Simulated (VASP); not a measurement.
ZnSe, 2 atoms in the cell. Symmetry: I-4m2, No. 119, tetragonal system. The conventional cell has a = 4.046 Å, b = 4.046 Å, c = 5.632 Å, α = 90.00°, β = 90.00°, γ = 90.00°. Within 3.3 Å of Zn (site symmetry -4m2) lie 4 Se at 2.46 Å. Within 3.3 Å of Se (site symmetry -4m2) lie 4 Zn at 2.46 Å.  This cell differs from its parent crystal: in-plane strain +0.01.

- Program: VASP 6.6.1
- Task: single point
- Functional: r2SCAN
- Potentials or basis: VASP PAW PBE potentials, release 64 (Zn, Se)
- Cutoff: 520 eV
- k mesh: 8 × 8 × 8
- Occupations: gaussian, width 0.01 eV
- Spin: no spin polarisation
- Dipole correction: no
- Further INCAR settings: ALGO = Normal; EDIFF = 1e-06; NBANDS = 16

Potentials or basis: VASP PAW PBE potentials, release 64 (Zn, Se).

Launch:

```bash
$ cat potpaw_PBE.64/Zn/POTCAR potpaw_PBE.64/Se/POTCAR > POTCAR
$ cp INCAR.step1 INCAR
$ mpirun -np 1 vasp_std > vasp.out
$ cp INCAR.step2 INCAR
$ mpirun -np 1 vasp_std > vasp.out
```

Hardware: 1 thread of Intel(R) Xeon(R) Platinum 8259CL CPU @ 2.50GHz (Skylake/Cascade Lake) (shared host).

Task: Estimate the wall time of this run.

Result: Wall time 3.6 min on 1 thread of Intel(R) Xeon(R) Platinum 8259CL CPU @ 2.50GHz (Skylake/Cascade Lake), on a shared host, peak memory 0.19 GiB. Counts: k points 59.
